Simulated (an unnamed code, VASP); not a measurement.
PbSe in VASP and in the unnamed code

```
Pb Se
1.0
     0.00000    3.08870    3.18136
     3.08870    0.00000    3.18136
     3.08870    3.08870    0.00000
Pb Se
1 1
Cartesian
  0.0000 0.0000 0.0000
  3.0887 3.0887 3.1814
```

Change from the starting cell: uniaxial_z strain +3.0%.

Alike in both runs: task single point; functional r2SCAN; k mesh 8 × 8 × 8; occupations fermi-dirac, width 0.02 eV; non-collinear spin, spin-orbit coupling.

```csv
,VASP,unnamed code
version,VASP 6.6.1,unnamed code
potentials or method,"VASP PAW PBE potentials, release 64 (Pb_d, Se)","plane waves, PAW"
plane-wave cutoff (eV),520,500
valence electrons in the cell,20,30
```

The unnamed code gave:

| Item | Value |
| --- | --- |
| pressure (GPa) | -1.5 |
| traceless stress, the component that is largest in VASP (GPa) | -1.72 |

Problem. What did VASP give for the same quantities?

Solution. Pressure (GPa): -1.4; traceless stress, the component that is largest in VASP (GPa): -1.76.

VASP's potentials were made for PBE, not for r2SCAN. VASP's potentials hold 20 valence electrons a cell and the unnamed code's 30, so a difference there can come from the potentials and not from the codes.

Cost of the runs:

|  | VASP | unnamed code |
| --- | --- | --- |
| wall time | not given | 36 s |
| run on | 1 core | 2 threads |
| processor | AMD EPYC 7R13 (Zen 3) | AMD EPYC 7R13 (Zen 3) |
| GPUs | none | 1 NVIDIA H100 GPU |
| launch command | `mpirun -np 1 vasp_ncl > vasp.out` | not recorded |

Each run was timed once on a host shared with other jobs, which can slow it. A time includes anything else that the run computed. The unnamed code was a development build. These times show the scale of the cost.
